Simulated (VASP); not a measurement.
# WSeS in VASP: single point with LDA

Aim: the single point of WSeS with LDA.

All numbers are computed with VASP 6.6.1; they aren't measurements. Logs are shortened: lines on timing, memory, paths and dates and some standing lists are left out, and cuts for length are marked.

## 1. The cell of the first run

The cell holds a sheet with vacuum, 6 atoms: a = 3.218 Å, b = 3.218 Å, c = 42.840 Å, α = 90.00°, β = 90.00°, γ = 120.00°.

## 2. Single point, LDA

The input, INCAR:

```
SYSTEM = WSeS
ALGO     = Normal         ! electronic algorithm
DIPOL    = 0.5 0.5 0.321
EDIFF    = 1E-6           ! SCF threshold, eV
ENCUT    = 400            ! plane-wave cutoff, eV
GGA      = CA             ! functional
GGA_COMPAT= .False.      
IDIPOL   = 3            
ISIF     = 2              ! what is computed and relaxed
ISMEAR   = 0              ! smearing method
LASPH    = .True.         ! aspherical terms in the spheres
LCHARG   = .False.        ! write CHGCAR
LDIPOL   = .True.       
LREAL    = .False.        ! projectors in reciprocal space
LWAVE    = .False.        ! write WAVECAR
NBANDS   = 35             ! bands
NELM     = 120            ! most SCF steps
NELMDL   = -8           
PREC     = Accurate       ! precision mode
SIGMA    = 0.02           ! smearing width, eV
```

The input, KPOINTS:

```
k-points
0
Gamma
  12 12 1
  0 0 0
```

The input, POSCAR:

```
WSeS
1.0
    3.2180000000      0.0000000000      0.0000000000
   -1.6090000000      2.7868697494      0.0000000000
    0.0000000000      0.0000000000     42.8400000023
S W Se
2 2 2
Direct
    0.6666666667      0.3333333333      0.2131048926
    0.6666666667      0.3333333333      0.2844706793
    0.3333333333      0.6666666667      0.2487485833
    0.6666666667      0.3333333333      0.3936385412
    0.3333333333      0.6666666667      0.3544456921
    0.3333333333      0.6666666667      0.4327624797
```

Potentials or basis: VASP PAW LDA potentials, release 64 (S, W_sv, Se).

Started as:

```
$ cat potpaw_LDA.64/S/POTCAR potpaw_LDA.64/W_sv/POTCAR potpaw_LDA.64/Se/POTCAR > POTCAR
$ mpirun -np 1 vasp_std > vasp.out
```

OUTCAR:

```text
SYSTEM = WSeS
   EDIFF = 1E-6
   ENCUT = 400
   GGA = CA
   ISIF = 2
   ISMEAR = 0
   LASPH = .True.
   LREAL = .False.
   NELM = 120
   NELMDL = -8
   PREC = Accurate

 ion  position               nearest neighbor table
   1  0.667  0.333  0.213-   3 2.40   3 2.40   3 2.40
   2  0.667  0.333  0.284-   3 2.41   3 2.41   3 2.41
   3  0.333  0.667  0.249-   1 2.40   1 2.40   1 2.40   2 2.41   2 2.41   2 2.41
   4  0.667  0.333  0.394-   6 2.50   6 2.50   6 2.50   5 2.50   5 2.50   5 2.50
   5  0.333  0.667  0.354-   4 2.50   4 2.50   4 2.50
   6  0.333  0.667  0.433-   4 2.50   4 2.50   4 2.50

  LATTYP: Found a hexagonal cell.
 ALAT       =     3.2180000000
 C/A-ratio  =    13.3126165327

  Lattice vectors:

 A1 = (   3.2180000000,   0.0000000000,   0.0000000000)
 A2 = (  -1.6090000000,   2.7868697494,   0.0000000000)
 A3 = (   0.0000000000,   0.0000000000,  42.8400000023)

Analysis of symmetry for initial positions (statically):
=====================================================================
 Subroutine PRICEL returns:
 Original cell was already a primitive cell.

 Routine SETGRP: Setting up the symmetry group for a
 hexagonal supercell.

 Subroutine GETGRP returns: Found  6 space group operations
 (whereof  6 operations were pure point group operations)
 out of a pool of 24 trial point group operations.

The static configuration has the point symmetry C_3v.

Analysis of symmetry for dynamics (positions and initial velocities):
=====================================================================
 Subroutine PRICEL returns:
 Original cell was already a primitive cell.

 Routine SETGRP: Setting up the symmetry group for a
 hexagonal supercell.

 Subroutine GETGRP returns: Found  6 space group operations
 (whereof  6 operations were pure point group operations)
 out of a pool of 24 trial point group operations.

The dynamic configuration has the point symmetry C_3v.

 Subroutine INISYM returns: Found  6 space group operations
 (whereof  6 operations are pure point group operations),
 and found     1 'primitive' translations

----------------------------------------------------------------------------------------

                                     Primitive cell

  volume of cell :     384.1954

  direct lattice vectors                    reciprocal lattice vectors
     3.218000000  0.000000000  0.000000000     0.310752020  0.179412762  0.000000000
    -1.609000000  2.786869749  0.000000000     0.000000000  0.358825525  0.000000000
     0.000000000  0.000000000 42.840000002     0.000000000  0.000000000  0.023342670

  length of vectors
     3.218000000  3.218000000 42.840000002     0.358825525  0.358825525  0.023342670

  position of ions in fractional coordinates (direct lattice)
     0.666666667  0.333333333  0.213104893
     0.666666667  0.333333333  0.284470679
     0.333333333  0.666666667  0.248748583
     0.666666667  0.333333333  0.393638541
     0.333333333  0.666666667  0.354445692
     0.333333333  0.666666667  0.432762480

  ion indices of the primitive-cell ions
   primitive index   ion index
                 1           1
                 2           2
                 3           3
                 4           4
                 5           5
                 6           6

----------------------------------------------------------------------------------------

 KPOINTS: k-points

Automatic generation of k-mesh.
 Grid dimensions read from file:
 generate k-points for:   12   12    1

 Generating k-lattice:

  Cartesian coordinates                     Fractional coordinates (reciprocal lattice)
     0.025896002  0.014951064  0.000000000     0.083333333  0.000000000  0.000000000
     0.000000000  0.029902127  0.000000000     0.000000000  0.083333333  0.000000000
     0.000000000  0.000000000  0.023342670     0.000000000  0.000000000  1.000000000

  Length of vectors
     0.029902127  0.029902127  0.023342670

  Shift w.r.t. Gamma in fractional coordinates (k-lattice)
     0.000000000  0.000000000  0.000000000

 Subroutine IBZKPT returns following result:
 ===========================================

 Found     19 irreducible k-points:

 Following reciprocal coordinates:
            Coordinates               Weight
  0.000000  0.000000  0.000000      1.000000
  0.083333  0.000000  0.000000      6.000000
  0.166667  0.000000  0.000000      6.000000
  0.250000  0.000000  0.000000      6.000000
  0.333333  0.000000  0.000000      6.000000
  0.416667  0.000000  0.000000      6.000000
[... 11 lines left out ...]
  0.333333  0.250000  0.000000     12.000000
  0.333333  0.333333  0.000000      2.000000
   k-points           NKPTS =     19   k-points in BZ     NKDIM =     19   number of bands    NBANDS=     35
   number of dos      NEDOS =    301   number of ions     NIONS =      6
   total plane-waves  NPLWV = 161280
   dimension x,y,z NGX =    24 NGY =   24 NGZ =  280
   dimension x,y,z NGXF=    48 NGYF=   48 NGZF=  560
   ions per type =               2   2   2
   NGX,Y,Z   is equivalent  to a cutoff of  12.40, 12.40, 10.87 a.u.
   NGXF,Y,Z  is equivalent  to a cutoff of  24.80, 24.80, 21.73 a.u.
 SYSTEM =  WSeS
   PREC   = accura    normal or accurate (medium, high low for compatibility)
   ISTART =      0    job   : 0-new  1-cont  2-samecut
   ICHARG =      2    charge: 1-file 2-atom 10-const
   ISPIN  =      1    spin polarized calculation?
   LNONCOLLINEAR =      F non collinear calculations
   LSORBIT =      F    spin-orbit coupling
   LASPH  =      T    aspherical Exc in radial PAW
   ENCUT  =  400.0 eV  29.40 Ry    5.42 a.u.   5.25  5.25 69.86*2*pi/ulx,y,z
   NELM   =    120;   NELMIN=  2; NELMDL= -8     # of ELM steps
   EDIFF  = 0.1E-05   stopping-criterion for ELM
   LREAL  =      F    real-space projection
   EDIFFG = 0.1E-04   stopping-criterion for IOM
   NSW    =      0    number of steps for IOM
   IBRION =     -1    ionic relax: 0-MD 1-quasi-New 2-CG
   NFREE  =      0    steps in history (QN), initial steepest desc. (CG)
   ISIF   =      2    stress and relaxation
   ISYM   =      2    0-nonsym 1-usesym 2-fastsym
   POTIM  = 0.5000    time-step for ionic-motion
   TEBEG  =    0.0;   TEEND  =   0.0 temperature during run
   PSTRESS=    0.0 pullay stress
   NELECT =      52.0000    total number of electrons
   NUPDOWN=      -1.0000    fix difference up-down
   EMIN   =  10.00;   EMAX   =-10.00  energy-range for DOS
   EFERMI =   0.00;   METHOD = LEGACY
   ISMEAR =     0;   SIGMA  =   0.02  broadening in eV -4-tet -1-fermi 0-gaus
   EFERMI_NEDOS =   21; number of points for ismear=-14 and -15
   IALGO  =     38    algorithm
   IMIX   =      4    mixing-type and parameters
     AMIX     =   0.40;   BMIX     =  1.00
     AMIX_MAG =   1.60;   BMIX_MAG =  1.00
  volume/ion in A,a.u.               =      64.03       432.11
  Fermi-wavevector in a.u.,A,eV,Ry     =   0.840540  1.588391  9.612625  0.706508
  Thomas-Fermi vector in A             =   1.954939
   LORBIT       =      0    0 simple, 1 ext, 2 COOP (PROOUT), +10 PAW based schemes
   GGA     = CA    functional components
   LHFCALC =     F    Hartree Fock is set to
   AEXX    =    0.0000 exact exchange contribution
   IVDW    =     0    specifies the selected vdW correction
   LEPSILON=     F    determine dielectric tensor
   LRPA    =     F    only Hartree local field effects (RPA)
 non-spin polarized calculation
 Gauss-broadening in eV      SIGMA  =   0.02
  energy-cutoff  :      400.00
  volume of cell :      384.20
 maximum number of plane-waves:      7024
 NGX is ok and might be reduce to    24

 dipolmoment           0.000000      0.000000      0.000497 electrons x Angstroem

 number of electron      52.0000008 magnetization

 dipolmoment           0.000000      0.000000     -0.004043 electrons x Angstroem

 Free energy of the ion-electron system (eV)
  ---------------------------------------------------
  ext. energy  EPLUGINS =         0.00000000
  ---------------------------------------------------
  free energy    TOTEN  =       -50.30380981 eV

  energy without entropy =      -50.30380981  energy(sigma->0) =      -50.30380981

 E-fermi :  -1.5835     XC(G=0):  -3.5302

 val. band max:       -1.7529731193   @ k =   0.0000   0.0000   0.0000
 cond. band min:      -0.9017942799   @ k =   0.3333   0.3333   0.0000
 fundamental gap:      0.8511788394
 Fermi energy:        -1.5834710141

 k-point     1 :       0.0000    0.0000    0.0000
  band No.  band energies     occupation
      1     -76.0139      2.00000
      2     -75.2882      2.00000
      3     -40.5032      2.00000
      4     -40.3877      2.00000
      5     -40.3877      2.00000
      6     -39.8608      2.00000
[... 27 lines left out ...]
     34       1.5631      0.00000
     35       2.5413      0.00000

 k-point     2 :       0.0833    0.0000    0.0000
  band No.  band energies     occupation
      1     -76.0129      2.00000
      2     -75.2872      2.00000
      3     -40.4994      2.00000
      4     -40.4088      2.00000
      5     -40.3926      2.00000
      6     -39.8568      2.00000
[... 27 lines left out ...]
     34       1.5719      0.00000
     35       2.9942      0.00000

 k-point     3 :       0.1667    0.0000    0.0000
  band No.  band energies     occupation
      1     -76.0102      2.00000
      2     -75.2845      2.00000
      3     -40.4890      2.00000
      4     -40.4661      2.00000
      5     -40.4060      2.00000
      6     -39.8458      2.00000
[... 27 lines left out ...]
     34       1.9926      0.00000
     35       3.5505      0.00000
[... 533 lines left out ...]
 k-point    18 :       0.3333    0.2500    0.0000
  band No.  band energies     occupation
      1     -75.9976      2.00000
      2     -75.2719      2.00000
      3     -40.6426      2.00000
      4     -40.5492      2.00000
      5     -40.4412      2.00000
      6     -39.8996      2.00000
[... 27 lines left out ...]
     34       3.2168      0.00000
     35       3.9686      0.00000

 k-point    19 :       0.3333    0.3333    0.0000
  band No.  band energies     occupation
      1     -75.9971      2.00000
      2     -75.2714      2.00000
      3     -40.6193      2.00000
      4     -40.5853      2.00000
      5     -40.4393      2.00000
      6     -39.8756      2.00000
[... 27 lines left out ...]
     34       3.3875      0.00000
     35       4.2198      0.00000

------------------------ aborting loop because EDIFF is reached ----------------------------------------

 vacuum level on the upper side and lower side of the slab       (xc-potential included)        -0.148        -0.076

  FORCE on cell =-STRESS in cart. coord.  units (eV):
  Direction    XX          YY          ZZ          XY          YZ          ZX
  --------------------------------------------------------------------------------------
  -------------------------------------------------------------------------------------
  Total       -1.5658631     -1.5658631      0.4683640      0.0000000      0.0000000     -0.0000000
  in kB       -6.5299851     -6.5299851      1.9531784      0.0000000      0.0000000     -0.0000000
  external PRESSURE =      -3.7022639 kB  Pullay stress =       0.0000000 kB

 VOLUME and BASIS-vectors are now :
 -----------------------------------------------------------------------------
  energy-cutoff  :      400.00
  volume of cell :      384.20
      direct lattice vectors                 reciprocal lattice vectors
     3.218000000  0.000000000  0.000000000     0.310752020  0.179412762  0.000000000
    -1.609000000  2.786869749  0.000000000     0.000000000  0.358825525  0.000000000
     0.000000000  0.000000000 42.840000002     0.000000000  0.000000000  0.023342670

 POSITION                                       TOTAL-FORCE (eV/Angst)
 -----------------------------------------------------------------------------------
      1.60900      0.92896      9.12941         0.000000     -0.000000     -0.047105
      1.60900      0.92896     12.18672         0.000000     -0.000000      0.044766
     -0.00000      1.85791     10.65639         0.000000     -0.000000     -0.002449
      1.60900      0.92896     16.86348        -0.000000      0.000000      0.005246
     -0.00000      1.85791     15.18445        -0.000000      0.000000     -0.106260
     -0.00000      1.85791     18.53954         0.000000      0.000000      0.105802
 -----------------------------------------------------------------------------------
    total drift:                               -0.000000     -0.000000     -0.000468

  FREE ENERGIE OF THE ION-ELECTRON SYSTEM (eV)
  ---------------------------------------------------
  free  energy   TOTEN  =       -50.3038098112 eV

  energy  without entropy=      -50.3038098112  energy(sigma->0) =      -50.30380981

 vacuum level on the upper side and lower side of the slab         3.411         3.482
```

Run time: 5.5 min. Hardware: 1 thread of Intel Xeon (Emerald Rapids), shared host; peak memory 0.41 GiB.

What came out:

| Item | Value |
| --- | --- |
| Free energy | -50.3038 eV |
| Largest force | 0.106 eV/Å |
| Band gap on the k mesh | 0.85 eV (least direct gap 0.95 eV) |

Forces on the atoms (eV/Å):
```
S    0.000  0.000 -0.047
S    0.000  0.000  0.045
W    0.000  0.000 -0.002
W    0.000  0.000  0.005
Se   0.000  0.000 -0.106
Se   0.000  0.000  0.106
```

Caveat: spin-orbit coupling is left out, which moves the levels of the heavy elements.
